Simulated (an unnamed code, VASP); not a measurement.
# One calculation of LiTaO3, two programs

```
Li Ta O
1.0
     2.56698    1.48205    4.60543
    -2.56698    1.48205    4.60543
     0.00000   -2.96409    4.60543
Li Ta O
2 2 6
Cartesian
  0.0000 0.0000 9.9032
  0.0000 0.0000 2.9950
  0.0000 0.0000 0.0074
  0.0000 0.0000 6.9155
  1.0008 1.3259 5.9617
  1.5662 -0.1561 8.2644
  -0.6479 1.4344 8.2644
  -0.9183 -1.2783 8.2644
  0.6479 -1.5296 5.9617
  -1.6487 0.2037 5.9617
```

Alike in both runs: task single point; functional PBE; k mesh 6 × 6 × 6; occupations gaussian, width 0.1 eV; no spin polarisation.

|  | VASP | unnamed code |
| --- | --- | --- |
| version | VASP 6.6.1 | unnamed code |
| potentials or method | VASP PAW PBE potentials, release 64 (Li_sv, Ta_pv, O), cutoff 750 eV | scalar-relativistic, plane waves, PAW |
| valence electrons in the cell | 64 | 68 |

The unnamed code gave:

| Property | Result |
| --- | --- |
| gap on the k mesh at the Fermi level (eV) | 3.90 |
| least direct gap on the mesh (eV) | 3.92 |
| pressure (GPa) | 4.6 |
| traceless stress, the component that is largest in VASP (GPa) | -0.10 |
| rms of the force components (eV/Å) | 0.038 |

Estimate VASP's values.

gap on the k mesh at the Fermi level (eV): 3.86; least direct gap on the mesh (eV): 3.88; pressure (GPa): 5.1; traceless stress, the component that is largest in VASP (GPa): -0.16; rms of the force components (eV/Å): 0.074.

Atom by atom the forces differ by 0.041 eV/Å (rms over components). The functional is the same, so the differences come from potentials, cutoffs and numerics. VASP's potentials hold 64 valence electrons a cell and the unnamed code's 68, so a difference there can come from the potentials and not from the codes. The unnamed code's warnings: structure snapped to symmetry.

Neither program's run includes spin-orbit coupling.

How long it took:

|  | VASP | unnamed code |
| --- | --- | --- |
| wall time | not given | 24 s |
| run on | 1 core | 1 thread |
| processor | Intel Xeon 6975P-C (Granite Rapids) | Intel Xeon at 2.5 GHz (Skylake/Cascade Lake) |
| launch command | `mpirun -np 1 vasp_std > vasp.out` | `dft run input.yaml --threads 1 --pin off --max-ram 2560MiB --backend cpu --events-out ev --progress --plain --runs-dir out` |

Each run was timed once on a shared host, so it is rough. A time includes anything else that the run computed. The unnamed code was a development build. These times show the scale of the cost.
